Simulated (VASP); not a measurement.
# YP2 in VASP: single point with r2SCAN

Aim: the single point of YP2 with r2SCAN.

Program: VASP 6.6.1. These are calculated values, not measurements. Logs are shortened: lines on timing, memory, paths and dates and some standing lists are left out, and cuts for length are marked.

## (1) The cell of the first run

The typed cell holds 3 atoms: a = 4.231 Å, b = 4.231 Å, c = 4.125 Å, α = 90.00°, β = 90.00°, γ = 120.00°.

## (2) Single point, r2SCAN

Input file POSCAR:

```
YP2
1.0
    4.2311850000      0.0000000000      0.0000000000
   -2.1155930000      3.6643150000      0.0000000000
    0.0000000000      0.0000000000      4.1248290000
P Y
2 1
Direct
    0.3333000000      0.6667000000      0.5000000000
    0.6666000000      0.3333000000      0.5000000000
    0.0000000000      0.0000000000      0.0000000000
```

Input file INCAR.step1:

```
SYSTEM = YP2
PREC = Accurate
ENCUT = 550
ISMEAR = -1
SIGMA = 0.1
LREAL = .FALSE.
LASPH = .TRUE.
NELM = 120
NBANDS = 18
GGA = PE
ALGO = Normal
EDIFF = 1E-5
LWAVE = .TRUE.
LCHARG = .FALSE.
GGA_COMPAT = .FALSE.
```

Input file INCAR.step2:

```
SYSTEM = YP2
PREC = Accurate
ENCUT = 550
EDIFF = 1E-6
ISMEAR = -1
SIGMA = 0.1
LREAL = .FALSE.
LASPH = .TRUE.
NELM = 120
ALGO = Normal
ISIF = 2
LWAVE = .FALSE.
LCHARG = .TRUE.
METAGGA = R2SCAN
LMIXTAU = .TRUE.
LELF = .TRUE.
LVHAR = .TRUE.
NBANDS = 18
ISTART = 1
GGA_COMPAT = .FALSE.
```

Input file KPOINTS:

```
Automatic mesh
0
G
  5 5 5
  0 0 0
```

Potentials or basis: VASP PAW PBE potentials, release 64 (P, Y_sv).

Started as:

```sh
$ cat potpaw_PBE.64/P/POTCAR potpaw_PBE.64/Y_sv/POTCAR > POTCAR
$ cp INCAR.step1 INCAR
$ mpirun -np 1 vasp_std > vasp.out
$ cp INCAR.step2 INCAR
$ mpirun -np 1 vasp_std > vasp.out
```

OUTCAR:

```text
SYSTEM = YP2
   PREC = Accurate
   ENCUT = 550
   EDIFF = 1E-6
   ISMEAR = -1
   LREAL = .FALSE.
   LASPH = .TRUE.
   NELM = 120
   ISIF = 2
   METAGGA = R2SCAN
   ISTART = 1

 ion  position               nearest neighbor table
   1  0.333  0.667  0.500-   2 2.44   2 2.44   2 2.44   3 3.20   3 3.20   3 3.20   3 3.20   3 3.20
                             3 3.20
   2  0.667  0.333  0.500-   1 2.44   1 2.44   1 2.44   3 3.20   3 3.20   3 3.20   3 3.20   3 3.20
                             3 3.20
   3  0.000  0.000  0.000-   2 3.20   2 3.20   1 3.20   1 3.20   1 3.20   1 3.20   2 3.20   2 3.20
                             2 3.20   2 3.20   1 3.20   1 3.20

  LATTYP: Found a hexagonal cell.
 ALAT       =     4.2311850000
 C/A-ratio  =     0.9748637793

  Lattice vectors:

 A1 = (   4.2311850000,   0.0000000000,   0.0000000000)
 A2 = (  -2.1155930000,   3.6643150000,   0.0000000000)
 A3 = (   0.0000000000,   0.0000000000,   4.1248290000)

Analysis of symmetry for initial positions (statically):
=====================================================================
 Subroutine PRICEL returns:
 Original cell was already a primitive cell.

 Routine SETGRP: Setting up the symmetry group for a
 hexagonal supercell.

 Subroutine GETGRP returns: Found  4 space group operations
 (whereof  4 operations were pure point group operations)
 out of a pool of 24 trial point group operations.

The static configuration has the point symmetry C_2v.

Analysis of symmetry for dynamics (positions and initial velocities):
=====================================================================
 Subroutine PRICEL returns:
 Original cell was already a primitive cell.

 Routine SETGRP: Setting up the symmetry group for a
 hexagonal supercell.

 Subroutine GETGRP returns: Found  4 space group operations
 (whereof  4 operations were pure point group operations)
 out of a pool of 24 trial point group operations.

The dynamic configuration has the point symmetry C_2v.

 Subroutine INISYM returns: Found  4 space group operations
 (whereof  4 operations are pure point group operations),
 and found     1 'primitive' translations

----------------------------------------------------------------------------------------

                                     Primitive cell

  volume of cell :      63.9530

  direct lattice vectors                    reciprocal lattice vectors
     4.231185000  0.000000000  0.000000000     0.236340411  0.136451183  0.000000000
    -2.115593000  3.664315000  0.000000000     0.000000000  0.272902302  0.000000000
     0.000000000  0.000000000  4.124829000     0.000000000  0.000000000  0.242434292

  length of vectors
     4.231185000  4.231186377  4.124829000     0.272902391  0.272902302  0.242434292

  position of ions in fractional coordinates (direct lattice)
     0.333300000  0.666700000  0.500000000
     0.666600000  0.333300000  0.500000000
     0.000000000  0.000000000  0.000000000

  ion indices of the primitive-cell ions
   primitive index   ion index
                 1           1
                 2           2
                 3           3

----------------------------------------------------------------------------------------

 KPOINTS: Automatic mesh

Automatic generation of k-mesh.
 Grid dimensions read from file:
 generate k-points for:    5    5    5

 Generating k-lattice:

  Cartesian coordinates                     Fractional coordinates (reciprocal lattice)
     0.047268082  0.027290237  0.000000000     0.200000000  0.000000000  0.000000000
     0.000000000  0.054580460  0.000000000     0.000000000  0.200000000  0.000000000
     0.000000000  0.000000000  0.048486858     0.000000000  0.000000000  0.200000000

  Length of vectors
     0.054580478  0.054580460  0.048486858

  Shift w.r.t. Gamma in fractional coordinates (k-lattice)
     0.000000000  0.000000000  0.000000000

 Subroutine IBZKPT returns following result:
 ===========================================

 Found     27 irreducible k-points:

 Following reciprocal coordinates:
            Coordinates               Weight
  0.000000  0.000000  0.000000      1.000000
  0.200000  0.000000  0.000000      4.000000
  0.000000  0.200000  0.000000      2.000000
  0.400000  0.000000  0.000000      4.000000
  0.000000  0.400000  0.000000      2.000000
  0.200000  0.200000  0.000000      4.000000
[... 16 lines left out ...]
  0.000000  0.400000  0.400000      4.000000
  0.200000  0.200000  0.400000      8.000000
 [... further k-points ...]
   k-points           NKPTS =     27   k-points in BZ     NKDIM =     27   number of bands    NBANDS=     18
   number of dos      NEDOS =    301   number of ions     NIONS =      3
   total plane-waves  NPLWV =  32768
   dimension x,y,z NGX =    32 NGY =   32 NGZ =   32
   dimension x,y,z NGXF=    64 NGYF=   64 NGZF=   64
   ions per type =               2   1
   NGX,Y,Z   is equivalent  to a cutoff of  12.57, 12.57, 12.90 a.u.
   NGXF,Y,Z  is equivalent  to a cutoff of  25.15, 25.15, 25.79 a.u.
 SYSTEM =  YP2
   PREC   = accura    normal or accurate (medium, high low for compatibility)
   ISTART =      1    job   : 0-new  1-cont  2-samecut
   ICHARG =      0    charge: 1-file 2-atom 10-const
   ISPIN  =      1    spin polarized calculation?
   LNONCOLLINEAR =      F non collinear calculations
   LSORBIT =      F    spin-orbit coupling
   LASPH  =      T    aspherical Exc in radial PAW
   ENCUT  =  550.0 eV  40.42 Ry    6.36 a.u.   8.09  8.09  7.89*2*pi/ulx,y,z
   NELM   =    120;   NELMIN=  2; NELMDL=  0     # of ELM steps
   EDIFF  = 0.1E-05   stopping-criterion for ELM
   LREAL  =      F    real-space projection
   EDIFFG = 0.1E-04   stopping-criterion for IOM
   NSW    =      0    number of steps for IOM
   IBRION =     -1    ionic relax: 0-MD 1-quasi-New 2-CG
   NFREE  =      0    steps in history (QN), initial steepest desc. (CG)
   ISIF   =      2    stress and relaxation
   ISYM   =      2    0-nonsym 1-usesym 2-fastsym
   POTIM  = 0.5000    time-step for ionic-motion
   TEBEG  =    0.0;   TEEND  =   0.0 temperature during run
   PSTRESS=    0.0 pullay stress
   NELECT =      21.0000    total number of electrons
   NUPDOWN=      -1.0000    fix difference up-down
   EMIN   =  10.00;   EMAX   =-10.00  energy-range for DOS
   EFERMI =   0.00;   METHOD = LEGACY
   ISMEAR =    -1;   SIGMA  =   0.10  broadening in eV -4-tet -1-fermi 0-gaus
   EFERMI_NEDOS =   21; number of points for ismear=-14 and -15
   IALGO  =     38    algorithm
   IMIX   =      4    mixing-type and parameters
     AMIX     =   0.40;   BMIX     =  1.00
     AMIX_MAG =   1.60;   BMIX_MAG =  1.00
  volume/ion in A,a.u.               =      21.32       143.86
  Fermi-wavevector in a.u.,A,eV,Ry     =   1.129434  2.134322 17.355892  1.275622
  Thomas-Fermi vector in A             =   2.266128
   LORBIT       =      0    0 simple, 1 ext, 2 COOP (PROOUT), +10 PAW based schemes
   METAGGA = R2SCAN    functional components
   LHFCALC =     F    Hartree Fock is set to
   AEXX    =    0.0000 exact exchange contribution
   IVDW    =     0    specifies the selected vdW correction
   LEPSILON=     F    determine dielectric tensor
   LRPA    =     F    only Hartree local field effects (RPA)
 non-spin polarized calculation
  energy-cutoff  :      550.00
  volume of cell :       63.95
 maximum number of plane-waves:      1887
   NGX = 17   NGY = 17   NGZ = 15

 number of electron      21.0000000 magnetization

 Free energy of the ion-electron system (eV)
  ---------------------------------------------------
  ext. energy  EPLUGINS =         0.00000000
  ---------------------------------------------------
  free energy    TOTEN  =       -40.31159476 eV

  energy without entropy =      -40.26574304  energy(sigma->0) =      -40.28866890

 E-fermi :   6.1983     XC(G=0): -10.6967

 val. band max:        6.1653260232   @ k =   0.2000   0.0000   0.2000
 cond. band min:       6.4155138710   @ k =   0.2000   0.0000   0.0000
 fundamental gap:      0.2501878478
 Fermi energy:         6.1983215330

 k-point     1 :       0.0000    0.0000    0.0000
  band No.  band energies     occupation
      1     -39.0853      2.00000
      2     -18.3575      2.00000
      3     -18.3575      2.00000
      4     -18.2968      2.00000
      5      -8.2776      2.00000
      6       0.1615      2.00000
[... 10 lines left out ...]
     17       9.0137      0.00000
     18       9.0141      0.00000

 k-point     2 :       0.2000    0.0000    0.0000
  band No.  band energies     occupation
      1     -39.0837      2.00000
      2     -18.3918      2.00000
      3     -18.3649      2.00000
      4     -18.2915      2.00000
      5      -7.8651      2.00000
      6      -2.1247      2.00000
[... 10 lines left out ...]
     17       9.6679      0.00000
     18      10.3102      0.00000

 k-point     3 :       0.0000    0.2000    0.0000
  band No.  band energies     occupation
      1     -39.0837      2.00000
      2     -18.3918      2.00000
      3     -18.3649      2.00000
      4     -18.2915      2.00000
      5      -7.8650      2.00000
      6      -2.1254      2.00000
[... 10 lines left out ...]
     17       9.6679      0.00000
     18      10.3105      0.00000

 k-point     4 :       0.4000    0.0000    0.0000
  band No.  band energies     occupation
      1     -39.0810      2.00000
      2     -18.4462      2.00000
      3     -18.3770      2.00000
      4     -18.2830      2.00000
      5      -6.7823      2.00000
      6      -4.3718      2.00000
[... 375 lines left out ...]
      4     -18.3625      2.00000
      5      -6.6774      2.00000
      6      -4.0323      2.00000
[... 10 lines left out ...]
     17      10.4715      0.00000
     18      11.5100      0.00000

 k-point    23 :       0.0000    0.4000    0.4000
  band No.  band energies     occupation
      1     -39.0777      2.00000
      2     -18.4266      2.00000
      3     -18.3670      2.00000
      4     -18.3625      2.00000
      5      -6.6768      2.00000
      6      -4.0337      2.00000
[... 10 lines left out ...]
     17      10.4713      0.00000
     18      11.5105      0.00000

 k-point    24 :       0.2000    0.2000    0.4000
  band No.  band energies     occupation
      1     -39.0782      2.00000
      2     -18.4099      2.00000
      3     -18.3728      2.00000
      4     -18.3661      2.00000
      5      -6.8926      2.00000
      6      -3.5727      2.00000
[... 10 lines left out ...]
     17      10.5328      0.00000
     18      11.9683      0.00000

 [... further k-points ...]
[... 5 lines left out ...]
  --------------------------------------------------------------------------------------
  -------------------------------------------------------------------------------------
  Total       -2.0982730     -2.0980211     -6.6246051      0.0000003      0.0000000      0.0000000
  in kB      -52.5668339    -52.5605228   -165.9624412      0.0000072      0.0000000      0.0000000
  external PRESSURE =     -90.3632660 kB  Pullay stress =       0.0000000 kB

 VOLUME and BASIS-vectors are now :
 -----------------------------------------------------------------------------
  energy-cutoff  :      550.00
  volume of cell :       63.95
      direct lattice vectors                 reciprocal lattice vectors
     4.231185000  0.000000000  0.000000000     0.236340411  0.136451183  0.000000000
    -2.115593000  3.664315000  0.000000000     0.000000000  0.272902302  0.000000000
     0.000000000  0.000000000  4.124829000     0.000000000  0.000000000  0.242434292

 POSITION                                       TOTAL-FORCE (eV/Angst)
 -----------------------------------------------------------------------------------
     -0.00021      2.44300      2.06241        -0.000042      0.000981      0.000000
      2.11538      1.22132      2.06241        -0.000042     -0.000981      0.000000
      0.00000      0.00000      0.00000         0.000083      0.000000      0.000000
 -----------------------------------------------------------------------------------
    total drift:                                0.000001      0.000000      0.000000

  FREE ENERGIE OF THE ION-ELECTRON SYSTEM (eV)
  ---------------------------------------------------
  free  energy   TOTEN  =       -40.3115947641 eV

  energy  without entropy=      -40.2657430368  energy(sigma->0) =      -40.28866890
```

Run time: 72 s. Hardware: 1 thread of Intel Xeon 8481C, shared host; peak memory 0.21 GiB.

What came out:

* Free energy: -40.3116 eV
* Pressure: -9.0 GPa
* Band gap on the k mesh: zero (an odd number of electrons rules out a gap without spin polarisation)

Caveat: the stress differs along the axes, from -17 to -5 GPa; the PAW data sets were made with another functional, which shifts forces and pressure a little; an odd number of electrons without spin polarisation forces a metal; a magnetic or distorted state may lie lower.

The gap in the log of VASP goes by the Fermi energy; the results here count the filled bands.